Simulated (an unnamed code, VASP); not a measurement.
Ba in VASP and in the unnamed code

Contents of INCAR:

```
PREC = Accurate
ENCUT = 520
EDIFF = 1E-7
ISMEAR = 0
SIGMA = 0.1
LREAL = False
LASPH = True
NELM = 60
ALGO = Fast
ISIF = 2
LWAVE = False
LCHARG = False
GGA = PE
NBANDS = 17
```

KPOINTS

```
Automatic mesh
0
Gamma
  10 10 6
```

POSCAR

```
Ba
1.0
    3.5662148610     -2.5603812288      0.1019159554
    3.4843651355      2.4435767471      0.0012397862
    0.1032490488     -0.1438009036      7.0621342762
Ba
2
Direct
    0.7551683995      0.2421838836      0.2453532976
    0.2448316005      0.7578161164      0.7546467024
```

Input for the unnamed code:

```yaml
crystal:
  lattice:
    - [3.566214861, -2.5603812288, 0.1019159554]
    - [3.4843651355, 2.4435767471, 0.0012397862]
    - [0.1032490488, -0.1438009036, 7.0621342762]
  atoms:
    - { symbol: Ba, position: [0.7551683995, 0.2421838836, 0.2453532976] }
    - { symbol: Ba, position: [0.2448316005, 0.7578161164, 0.7546467024] }
basis:
  ecutwfc: 420
kpoints:
  mp_grid: { grid: [10, 10, 6] }
hamiltonian:
  xc: pbe
scf:
  occupations: { method: gaussian, width: 0.1 }
output:
  forces: true
  stress: true
  eigenvalues: true
```

Change from the starting cell: all atoms moved at random, cell strained at random.

Alike in both runs: task single point; functional PBE; k mesh 10 × 10 × 6; occupations gaussian, width 0.1 eV; no spin polarisation.

```csv
,VASP,unnamed code
version,VASP 6.6.1,unnamed code
potentials or method,"VASP PAW PBE potentials, release 64 (Ba_sv)","scalar-relativistic, plane waves, PAW"
plane-wave cutoff (eV),520,420
valence electrons in the cell,20,20
```

The unnamed code gave:

```
gap on the k mesh at the Fermi level (eV)                     : none
pressure (GPa)                                                : 0.2
traceless stress, the component that is largest in VASP (GPa) : 0.46
rms of the force components (eV/Å)                            : 0.067
```

Which values does VASP return?

gap on the k mesh at the Fermi level (eV): none; pressure (GPa): 0.2; traceless stress, the component that is largest in VASP (GPa): 0.46; rms of the force components (eV/Å): 0.068.

Atom by atom the forces differ by 0.001 eV/Å (rms over components). A gap of «none» marks a metal or a gap that the smearing closes. The functional is the same, so the differences come from potentials, cutoffs and numerics.

Spin-orbit coupling is off throughout.
